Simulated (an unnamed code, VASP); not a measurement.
**One calculation of Fe, two programs**

```xyz
2
Lattice="2.5244 0.0000 0.0000 -1.2622 2.1862 0.0000 0.0000 0.0000 4.3743" Properties=species:S:1:pos:R:3 pbc="T T T"
Fe    0.0000    1.4575    1.0936
Fe    1.2622    0.7287    3.2807
```

Alike in both runs: functional PBE; k mesh 18 × 18 × 10; occupations gaussian, width 0.1 eV; collinear spin.

The unnamed code relaxed the structure, and its values are those at the end. VASP's run is a single point on that final structure, the one shown.

|  | VASP | unnamed code |
| --- | --- | --- |
| version | VASP 6.6.1 | unnamed code |
| potentials or method | VASP PAW PBE potentials, release 64 (Fe) | scalar-relativistic, plane waves, PAW |
| plane-wave cutoff (eV) | 520 | 420 |
| valence electrons in the cell | 16 | 32 |

VASP gave:

- gap on the k mesh at the Fermi level (eV): none
- pressure (GPa): -0.2
- net moment per atom (μB): 2.59
- size of the moment on the site where the two differ most (μB): 2.58

Q: Which values does the unnamed code return?

A: gap on the k mesh at the Fermi level (eV): none; pressure (GPa): 0.0; net moment per atom (μB): 2.58; size of the moment on the site where the two differ most (μB): 2.61.

Site moments also hang on the region over which each program counts them. A gap of «none» marks a metal or a gap that the smearing closes. The functional is the same, so the differences come from potentials, cutoffs and numerics. VASP's potentials hold 16 valence electrons a cell and the unnamed code's 32, so a difference there can come from the potentials and not from the codes.

How long it took:

|  | unnamed code | VASP |
| --- | --- | --- |
| wall time | 106 s | not given |
| run on | 1 thread | 1 core |
| processor | not recorded | Intel Xeon 6975P-C (Granite Rapids) |
| launch command | `dft run input.yaml --threads 1 --pin off --max-ram 1331MiB --backend cpu --events-out ev --progress --plain --runs-dir out` | `mpirun -np 1 vasp_std > vasp.out` |

Each run was timed once on a shared host, so it is rough. The unnamed code's time covers its whole relaxation, of 4 steps. The unnamed code was a development build. These times show the scale of the cost.
